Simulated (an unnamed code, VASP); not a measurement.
One calculation of CdTe, two programs

```
Cd Te
1.0
     0.07871    3.29307    3.29307
     3.29307    0.07871    3.29307
     3.29307    3.29307    0.07871
Cd Te
1 1
Direct
  0.00242 0.00242 0.00242
  0.24758 0.24758 0.24758
```

Change from the starting cell: epitaxial_111 strain -2.0%.

Alike in both runs: task single point; functional HSE06; k mesh 4 × 4 × 4; no spin polarisation.

|  | VASP | unnamed code |
| --- | --- | --- |
| version | VASP 6.6.1 | unnamed code |
| potentials or method | VASP PAW PBE potentials, release 64 (Cd, Te) | plane waves, PAW |
| plane-wave cutoff (eV) | 520 | 420 |
| occupations | gaussian, width 0.01 eV | fixed |
| valence electrons in the cell | 18 | 36 |

|  | VASP | unnamed code | unnamed code less VASP |
| --- | --- | --- | --- |
| gap on the k mesh at the Fermi level (eV) | 1.44 | 1.52 | +0.086 |
| pressure (GPa) | 1.3 | 1.3 | -0.01 |
| traceless stress, the component that is largest in VASP (GPa) | -0.50 | -0.50 | 0.000 |
| rms of the force components (eV/Å) | 0.005 | 0.004 | -0.0002 |

Atom by atom the forces differ by 0.000 eV/Å (rms over components). VASP's potentials hold 18 valence electrons a cell and the unnamed code's 36, so a difference there can come from the potentials and not from the codes. The unnamed code's warnings: stress exchange threshold loose, stress scf threshold loose.

The k mesh is coarse, so the values compare programs but aren't converged. Spin-orbit coupling is off throughout.

Run times:

|  | VASP | unnamed code |
| --- | --- | --- |
| wall time | not given | 18 s |
| run on | 1 core | 2 threads |
| processor | AMD EPYC 9R45 (Zen 5) | AMD EPYC 7R13 (Zen 3) |
| GPUs | none | 1 NVIDIA H100 GPU |
| launch command | `mpirun -np 1 vasp_std > vasp.out` | not recorded |

Each run was timed once on a shared host, so it is rough. A run may also have computed things that aren't shown. The unnamed code was a development build.
